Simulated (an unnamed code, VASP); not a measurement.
**Sb4O in VASP and in the unnamed code**

```
CELL_PARAMETERS angstrom
-3.12349 3.12349 3.52964
3.12349 -3.12349 3.52964
3.12349 3.12349 -3.52964
ATOMIC_POSITIONS crystal
Sb 0.93842 0.43842 0.50000
Sb 0.43842 0.93842 0.50000
Sb 0.46415 0.46415 0.00000
Sb 0.91230 0.91230 0.00000
O 0.18823 0.18823 0.00000
```

Alike in both runs: functional PBE; k mesh 4 × 4 × 4; occupations gaussian, width 0.1 eV; no spin polarisation.

The unnamed code relaxed the structure, and its values are those at the end. VASP's run is a single point on that final structure, the one shown.

|  | VASP | unnamed code |
| --- | --- | --- |
| version | VASP 6.6.1 | unnamed code |
| potentials or method | VASP PAW PBE potentials, release 64 (Sb, O) | scalar-relativistic, plane waves, PAW |
| plane-wave cutoff (eV) | 520 | 420 |
| valence electrons in the cell | 26 | 66 |

|  | VASP | unnamed code | unnamed code less VASP |
| --- | --- | --- | --- |
| gap on the k mesh at the Fermi level (eV) | none | none | - |
| pressure (GPa) | -0.1 | -0.1 | -0.03 |
| rms of the force components (eV/Å) | 0.032 | 0.005 | -0.0277 |

A gap of «none» marks a metal or a gap that the smearing closes. VASP's potentials hold 26 valence electrons a cell and the unnamed code's 66, so a difference there can come from the potentials and not from the codes.

Spin-orbit coupling is off throughout.

Time and hardware:

|  | VASP | unnamed code |
| --- | --- | --- |
| wall time | not given | 41 s |
| run on | 1 core | 1 thread |
| processor | virtual AMD Turin | Intel Xeon at 2.8 GHz (Skylake/Cascade Lake) |
| launch command | `mpirun -np 1 vasp_std > vasp.out` | `dft run input.yaml --threads 1 --pin off --max-ram 2560MiB --backend cpu --events-out ev --progress --plain --runs-dir out` |

Each run was timed once on a shared host, so it is rough. The unnamed code's time covers its whole relaxation, of 8 steps. The unnamed code was a development build. These times show the scale of the cost.
